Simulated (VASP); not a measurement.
# V (Fm-3m) in VASP: further runs, part 3 of 3

VASP 6.6.1. Earlier steps stand in the parts before.

## (5) Single point, PBE, collinear spin, ferromagnetic start

This run uses another cell than the first one, of 13.90 Å³/atom, 1.053 times its volume.

Contents of INCAR:

```
ALGO = Normal ; EDIFF = 1E-6
ENCUT = 520 ; GGA = PE
ISIF = 2 ; ISMEAR = -1
ISPIN = 2 ; LASPH = True
LCHARG = True ; LELF = True
LMAXMIX = 4 ; LORBIT = 11
LREAL = False ; LVHAR = True
LWAVE = False ; MAGMOM = 1.5
NBANDS = 16 ; NELM = 150
PREC = Accurate ; SIGMA = 0.05
```

Contents of KPOINTS:

```
k-points
0
Gamma
  19 19 19
```

Contents of POSCAR:

```
V
1.0
    0.0000000000      1.9082883556      1.9082883556
    1.9082883556      0.0000000000      1.9082883556
    1.9082883556      1.9082883556      0.0000000000
V
1
Direct
    0.0000000000      0.0000000000      0.0000000000
```

Potentials or basis: VASP PAW PBE potentials, release 64 (V_sv).

Run with:

```
$ cat potpaw_PBE.64/V_sv/POTCAR > POTCAR
$ mpirun -np 1 vasp_std > vasp.out
```

OUTCAR:

```text
EDIFF = 1E-6
   ENCUT = 520
   GGA = PE
   ISIF = 2
   ISMEAR = -1
   ISPIN = 2
   LASPH = True
   LORBIT = 11
   LREAL = False
   NELM = 150
   PREC = Accurate

 ion  position               nearest neighbor table
   1  0.000  0.000  0.000-

  LATTYP: Found a face centered cubic cell.
 ALAT       =     3.8165767112

  Lattice vectors:

 A1 = (   0.0000000000,   1.9082883556,   1.9082883556)
 A2 = (   1.9082883556,   0.0000000000,   1.9082883556)
 A3 = (   1.9082883556,   1.9082883556,   0.0000000000)

Analysis of symmetry for initial positions (statically):
=====================================================================
 Subroutine PRICEL returns:
 Original cell was already a primitive cell.

 Routine SETGRP: Setting up the symmetry group for a
 face centered cubic supercell.

 Subroutine GETGRP returns: Found 48 space group operations
 (whereof 48 operations were pure point group operations)
 out of a pool of 48 trial point group operations.

The static configuration has the point symmetry O_h .

Analysis of symmetry for dynamics (positions and initial velocities):
=====================================================================
 Subroutine PRICEL returns:
 Original cell was already a primitive cell.

 Routine SETGRP: Setting up the symmetry group for a
 face centered cubic supercell.

 Subroutine GETGRP returns: Found 48 space group operations
 (whereof 48 operations were pure point group operations)
 out of a pool of 48 trial point group operations.

The dynamic configuration has the point symmetry O_h .

Analysis of structural, dynamic, and magnetic symmetry:
=====================================================================
 Subroutine PRICEL returns:
 Original cell was already a primitive cell.

 Routine SETGRP: Setting up the symmetry group for a
 face centered cubic supercell.

 Subroutine GETGRP returns: Found 48 space group operations
 (whereof 48 operations were pure point group operations)
 out of a pool of 48 trial point group operations.

The overall configuration has the point symmetry O_h .

 Subroutine INISYM returns: Found 48 space group operations
 (whereof 48 operations are pure point group operations),
 and found     1 'primitive' translations

----------------------------------------------------------------------------------------

                                     Primitive cell

  volume of cell :      13.8983

  direct lattice vectors                    reciprocal lattice vectors
     0.000000000  1.908288356  1.908288356    -0.262014909  0.262014909  0.262014909
     1.908288356  0.000000000  1.908288356     0.262014909 -0.262014909  0.262014909
     1.908288356  1.908288356  0.000000000     0.262014909  0.262014909 -0.262014909

  length of vectors
     2.698727273  2.698727273  2.698727273     0.453823135  0.453823135  0.453823135

  position of ions in fractional coordinates (direct lattice)
     0.000000000  0.000000000  0.000000000

  ion indices of the primitive-cell ions
   primitive index   ion index
                 1           1

----------------------------------------------------------------------------------------

[... 50 lines left out ...]
 [... further k-points ...]
   k-points           NKPTS =    220   k-points in BZ     NKDIM =    220   number of bands    NBANDS=     16
   number of dos      NEDOS =    301   number of ions     NIONS =      1
   total plane-waves  NPLWV =   8000
   dimension x,y,z NGX =    20 NGY =   20 NGZ =   20
   dimension x,y,z NGXF=    40 NGYF=   40 NGZF=   40
   ions per type =               1
   NGX,Y,Z   is equivalent  to a cutoff of  12.32, 12.32, 12.32 a.u.
   NGXF,Y,Z  is equivalent  to a cutoff of  24.64, 24.64, 24.64 a.u.
 SYSTEM =  unknown system
   PREC   = accura    normal or accurate (medium, high low for compatibility)
   ISTART =      0    job   : 0-new  1-cont  2-samecut
   ICHARG =      2    charge: 1-file 2-atom 10-const
   ISPIN  =      2    spin polarized calculation?
   LNONCOLLINEAR =      F non collinear calculations
   LSORBIT =      F    spin-orbit coupling
   LASPH  =      T    aspherical Exc in radial PAW
   ENCUT  =  520.0 eV  38.22 Ry    6.18 a.u.   5.02  5.02  5.02*2*pi/ulx,y,z
   NELM   =    150;   NELMIN=  2; NELMDL= -5     # of ELM steps
   EDIFF  = 0.1E-05   stopping-criterion for ELM
   LREAL  =      F    real-space projection
   EDIFFG = 0.1E-04   stopping-criterion for IOM
   NSW    =      0    number of steps for IOM
   IBRION =     -1    ionic relax: 0-MD 1-quasi-New 2-CG
   NFREE  =      0    steps in history (QN), initial steepest desc. (CG)
   ISIF   =      2    stress and relaxation
   ISYM   =      2    0-nonsym 1-usesym 2-fastsym
   POTIM  = 0.5000    time-step for ionic-motion
   TEBEG  =    0.0;   TEEND  =   0.0 temperature during run
   PSTRESS=    0.0 pullay stress
   NELECT =      13.0000    total number of electrons
   NUPDOWN=      -1.0000    fix difference up-down
   EMIN   =  10.00;   EMAX   =-10.00  energy-range for DOS
   EFERMI =   0.00;   METHOD = LEGACY
   ISMEAR =    -1;   SIGMA  =   0.05  broadening in eV -4-tet -1-fermi 0-gaus
   EFERMI_NEDOS =   21; number of points for ismear=-14 and -15
   IALGO  =     38    algorithm
   IMIX   =      4    mixing-type and parameters
     AMIX     =   0.40;   BMIX     =  1.00
     AMIX_MAG =   1.60;   BMIX_MAG =  1.00
  volume/ion in A,a.u.               =      13.90        93.79
  Fermi-wavevector in a.u.,A,eV,Ry     =   1.601039  3.025525 34.876172  2.563326
  Thomas-Fermi vector in A             =   2.698080
   LORBIT       =     11    0 simple, 1 ext, 2 COOP (PROOUT), +10 PAW based schemes
   GGA     = PE    functional components
   LHFCALC =     F    Hartree Fock is set to
   AEXX    =    0.0000 exact exchange contribution
   IVDW    =     0    specifies the selected vdW correction
   LEPSILON=     F    determine dielectric tensor
   LRPA    =     F    only Hartree local field effects (RPA)
 spin polarized calculation
  energy-cutoff  :      520.00
  volume of cell :       13.90
 maximum number of plane-waves:       383
   NGX =  9   NGY =  9   NGZ =  9

 number of electron      13.0000002 magnetization      -0.0040499

 number of electron      13.0000002 magnetization       0.0011377

 Free energy of the ion-electron system (eV)
  ---------------------------------------------------
  ext. energy  EPLUGINS =         0.00000000
  ---------------------------------------------------
  free energy    TOTEN  =        -8.75682175 eV

  energy without entropy =       -8.74272469  energy(sigma->0) =       -8.74977322

 E-fermi :   9.6319     XC(G=0): -12.7386

 val. band max:        9.6169505429   @ k =  -0.4211   0.3684   0.1053
 cond. band min:       9.6322934735   @ k =  -0.4211   0.4211   0.1579
 fundamental gap:      0.0153429306
 Fermi energy:         9.6318745624

 spin component 1

 k-point     1 :       0.0000    0.0000    0.0000
  band No.  band energies     occupation
      1     -54.4450      1.00000
      2     -27.8011      1.00000
      3     -27.8011      1.00000
      4     -27.8011      1.00000
      5       2.8072      1.00000
      6       9.7966      0.03577
[... 435 lines left out ...]
      5       5.2777      1.00000
      6       8.9953      1.00000
[... 8 lines left out ...]
     15      35.1612      0.00000
     16      35.2013      0.00000

 [... further k-points ...]

 spin component 2

 k-point     1 :       0.0000    0.0000    0.0000
  band No.  band energies     occupation
      1     -54.4439      1.00000
      2     -27.8001      1.00000
      3     -27.8001      1.00000
      4     -27.8001      1.00000
      5       2.8077      1.00000
      6       9.7975      0.03513
[... 435 lines left out ...]
      5       5.2783      1.00000
      6       8.9961      1.00000
[... 8 lines left out ...]
     15      35.1618      0.00000
     16      35.2018      0.00000

 [... further k-points ...]
[... 5 lines left out ...]
  --------------------------------------------------------------------------------------
  -------------------------------------------------------------------------------------
  Total        0.0202466      0.0202466      0.0202466      0.0000000     -0.0000000      0.0000000
  in kB        2.3340025      2.3340025      2.3340025      0.0000000     -0.0000000      0.0000000
  external PRESSURE =       2.3340025 kB  Pullay stress =       0.0000000 kB

 VOLUME and BASIS-vectors are now :
 -----------------------------------------------------------------------------
  energy-cutoff  :      520.00
  volume of cell :       13.90
      direct lattice vectors                 reciprocal lattice vectors
     0.000000000  1.908288356  1.908288356    -0.262014909  0.262014909  0.262014909
     1.908288356  0.000000000  1.908288356     0.262014909 -0.262014909  0.262014909
     1.908288356  1.908288356  0.000000000     0.262014909  0.262014909 -0.262014909

 POSITION                                       TOTAL-FORCE (eV/Angst)
 -----------------------------------------------------------------------------------
      0.00000      0.00000      0.00000         0.000000      0.000000      0.000000
 -----------------------------------------------------------------------------------
    total drift:                                0.000000      0.000000      0.000000

  FREE ENERGIE OF THE ION-ELECTRON SYSTEM (eV)
  ---------------------------------------------------
  free  energy   TOTEN  =        -8.7568217514 eV

  energy  without entropy=       -8.7427246950  energy(sigma->0) =       -8.74977322

 total charge

# of ion       s       p       d       tot
------------------------------------------
    1        2.341   6.225   3.024  11.590

 magnetization (x)

# of ion       s       p       d       tot
------------------------------------------
    1        0.000   0.000   0.001   0.001
```

OSZICAR:

```text
N       E                     dE             d eps       ncg     rms          rms(c)
DAV:   1     0.933461318331E+02    0.93346E+02   -0.64518E+03 14200   0.881E+02
DAV:   2    -0.833359375875E+01   -0.10168E+03   -0.97489E+02 15288   0.270E+02
DAV:   3    -0.986429352726E+01   -0.15307E+01   -0.15290E+01 16160   0.362E+01
DAV:   4    -0.987038684547E+01   -0.60933E-02   -0.60932E-02 17016   0.240E+00
DAV:   5    -0.987044121762E+01   -0.54372E-04   -0.54372E-04 16416   0.212E-01    0.181E+01
DAV:   6    -0.876195745591E+01    0.11085E+01   -0.17834E+00 14368   0.214E+01    0.214E+00
DAV:   7    -0.875944869685E+01    0.25088E-02   -0.52504E-02 15792   0.259E+00    0.166E+00
DAV:   8    -0.875929301616E+01    0.15568E-03   -0.58389E-03 15104   0.871E-01    0.858E-01
DAV:   9    -0.875632301818E+01    0.29700E-02   -0.19793E-03 16808   0.517E-01    0.223E-01
DAV:  10    -0.875679950966E+01   -0.47649E-03   -0.54940E-04 15344   0.250E-01    0.363E-02
DAV:  11    -0.875681970587E+01   -0.20196E-04   -0.12195E-05 15480   0.379E-02    0.180E-02
DAV:  12    -0.875682163543E+01   -0.19296E-05   -0.41151E-06 15424   0.236E-02    0.514E-03
DAV:  13    -0.875682175136E+01   -0.11593E-06   -0.40924E-07 10408   0.610E-03
   1 F= -.87568218E+01 E0= -.87497732E+01  d E =-.140971E-01  mag=     0.0002
```

Run time: 32 s. Hardware: 1 thread of Intel Xeon 6975P-C (Granite Rapids), shared host; peak memory 0.18 GiB.

Results:

| Property | Result |
| --- | --- |
| Free energy | -8.7568 eV |
| Pressure | 0.2 GPa |
| Net moment | 0.00 μB per cell |
| Valence electrons inside the program's atomic spheres | V 11.59 |

Levels at points of the mesh, in eV from the Fermi level:
Spin up:
```csv
k point,band 2,band 3,band 4,band 5,band 6,band 7,band 8,band 9,band 10,band 11
"(0.00, 0.00, 0.00)",-37.43,-37.43,-37.43,-6.82,0.16,0.16,0.16,1.90,1.90,17.63
```
Spin down:
| k point | band 2 | band 3 | band 4 | band 5 | band 6 | band 7 | band 8 | band 9 | band 10 | band 11 |
| --- | --- | --- | --- | --- | --- | --- | --- | --- | --- | --- |
| (0.00, 0.00, 0.00) | -37.43 | -37.43 | -37.43 | -6.82 | 0.17 | 0.17 | 0.17 | 1.90 | 1.90 | 17.63 |

## (6) Summary

| cell | gap on the mesh (eV) | pressure (GPa) | moment (μB) |
| --- | --- | --- | --- |
| a = 2.653 Å, angles 60.0°, 1 atom | none | 10.3 | 0.00 |
| a = 2.676 Å, angles 60.0°, 1 atom | none | 4.9 | 0.00 |
| a = 2.699 Å, angles 60.0°, 1 atom | none | 0.2 | 0.00 |

Alike in all rows: task single point; level PBE; potentials or basis VASP PAW PBE potentials, release 64 (V_sv); spin collinear, ferromagnetic start; k mesh 19 × 19 × 19; cutoff (eV) 520; smearing fermi-dirac 0.05 eV.

Absolute energies hang on the potentials; compare differences alone.
